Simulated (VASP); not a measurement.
Set up this calculation in VASP 6.6.1, as the native input.

```
Task                   : single point
Functional             : PBE
Potentials or basis    : VASP PAW PBE potentials, release 64 (Si, Ru_sv)
Cutoff                 : 600 eV
k mesh                 : 14 × 14 × 14
Occupations            : gaussian, width 0.1 eV
Spin                   : no spin polarisation
Dipole correction      : no
Further INCAR settings : ALGO = Normal; EDIFF = 1e-06; NBANDS = 17
```

The structure of SiRu lies in POSCAR:

```
SiRu
1.0
    3.0534085181      0.0000000000      0.0000000000
    0.0000000000      2.9066100317      0.0000000000
    0.0000000000      0.0000000000      2.9066100317
Si Ru
1 1
Direct
    0.5000000000      0.5000000000      0.5000000000
    0.0000000000      0.0000000000      0.0000000000
```

This cell differs from its parent crystal: uniaxial strain along a: +4.0 %.

These files were run (other wordings do the same):

INCAR

```
SYSTEM = SiRu
PREC = Accurate
ENCUT = 600
EDIFF = 1E-6
ISMEAR = 0
SIGMA = 0.1
LREAL = .False.
LASPH = .True.
NELM = 120
ALGO = Normal
ISIF = 2
LWAVE = .False.
LCHARG = .True.
GGA = PE
LELF = .True.
LVHAR = .True.
NBANDS = 17
GGA_COMPAT = .False.
```

KPOINTS

```
Automatic mesh
0
Gamma
  14 14 14
  0 0 0
```

Potentials or basis: VASP PAW PBE potentials, release 64 (Si, Ru_sv).

The run is started by

```sh
$ cat potpaw_PBE.64/Si/POTCAR potpaw_PBE.64/Ru_sv/POTCAR > POTCAR
$ mpirun -np 1 vasp_std > vasp.out
```

Results of the run:

| Item | Value |
| --- | --- |
| Pressure | -4.4 GPa |
| Band gap on the k mesh | zero (bands 10 and 11 overlap by 1.21 eV) |

Caveat: the cell differs from its parent crystal (uniaxial strain along a: +4.0 %); the cell stands under tension.

Run time: 39 s on 1 thread of Intel(R) Xeon(R) Platinum 8488C (Sapphire Rapids), with other jobs on the host, peak memory 0.26 GiB.
